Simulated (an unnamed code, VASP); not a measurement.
## One calculation of PtSe2, two programs

```
Pt Se
1.0
     3.83572    0.00000    0.00000
    -1.91786    3.32183    0.00000
     0.00000    0.00000    4.91014
Pt Se
1 2
Direct
  0.00000 0.00000 0.00000
  0.33333 0.66667 0.25000
  0.66667 0.33333 0.75000
```

Change from the starting cell: strain +0.030 along x and y, -0.030 along z, atoms carried along.

Alike in both runs: task single point; functional r2SCAN; k mesh 12 × 12 × 10; occupations gaussian, width 0.15 eV; no spin polarisation.

|  | VASP | unnamed code |
| --- | --- | --- |
| version | VASP 6.6.1 | unnamed code |
| potentials or method | VASP PAW PBE potentials, release 64 (Pt, Se) | scalar-relativistic, plane waves, PAW |
| plane-wave cutoff (eV) | 520 | 500 |
| valence electrons in the cell | 22 | 50 |

The unnamed code gave:

| Quantity | Value |
| --- | --- |
| gap on the k mesh at the Fermi level (eV) | none |
| pressure (GPa) | -0.8 |
| traceless stress, the component that is largest in VASP (GPa) | 3.34 |
| rms of the force components (eV/Å) | 0.071 |

Question: What did VASP give for the same quantities?

Answer: gap on the k mesh at the Fermi level (eV): none; pressure (GPa): -0.7; traceless stress, the component that is largest in VASP (GPa): 3.29; rms of the force components (eV/Å): 0.076.

VASP's potentials were made for PBE, not for r2SCAN. Atom by atom the forces differ by 0.005 eV/Å (rms over components). A gap of «none» marks a metal or a gap that the smearing closes. With one functional, cell and mesh, what is left measures potentials, basis and numerics. VASP's potentials hold 22 valence electrons a cell and the unnamed code's 50, so a difference there can come from the potentials and not from the codes.

Spin-orbit coupling is off throughout.

How long it took:

- unnamed code: 26 s of wall time on 1 thread of an Intel Xeon at 2.7 GHz, started by `dft run input.yaml --threads 1 --pin off --max-ram 2560MiB --backend cpu --events-out ev --progress --plain --runs-dir out`.

Each run was timed once on a host shared with other jobs, which can slow it. A time includes anything else that the run computed. The unnamed code was a development build. These times show the scale of the cost.
